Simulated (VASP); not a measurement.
Here is a VASP 6.6.1 calculation.

File INCAR:

```
ALGO = Normal
EDIFF = 1E-6
ENCUT = 600
GGA = PS
GGA_COMPAT = F
ISIF = 2
ISMEAR = -1
LASPH = T
LCHARG = T
LELF = T
LREAL = F
LVHAR = T
LWAVE = F
NBANDS = 44
NELM = 120
PREC = Accurate
SIGMA = 0.05
```

The input KPOINTS:

```
k-points
0
Gamma
  6 6 7
```

POSCAR

```
CoSn
1.0
    5.2460399276      0.0000000000      0.0000000000
   -2.6230199638      4.5432038466      0.0000000000
    0.0000000000      0.0000000000      4.1875903000
Sn Co
3 3
Direct
    0.0000000000      0.0000000000      0.0000000000
    0.3333333333      0.6666666667      0.5000000000
    0.6666666667      0.3333333333      0.5000000000
    0.5000000000      0.0000000000      0.0000000000
    0.5000000000      0.5000000000      0.0000000000
    0.0000000000      0.5000000000      0.0000000000
```

Potentials or basis: VASP PAW PBE potentials, release 64 (Sn_d, Co).

The run is started by

```console
$ cat potpaw_PBE.64/Sn_d/POTCAR potpaw_PBE.64/Co/POTCAR > POTCAR
$ mpirun -np 1 vasp_std > vasp.out
```

(1) Estimate the band gap on the k mesh.

(2) What does it give for the pressure?

Answers

(1) zero (an odd number of electrons rules out a gap without spin polarisation).

(2) -2.1 GPa.

Caveat: the PAW data sets were made with another functional, which shifts forces and pressure a little; spin-orbit coupling is left out, which moves the levels of the heavy elements; the run has no spin polarisation.

The PBEsol single point behind this (6 atoms in its input) took 4.5 min (wall time) on one MPI rank of Intel Xeon 8481C. The host was shared with other jobs.
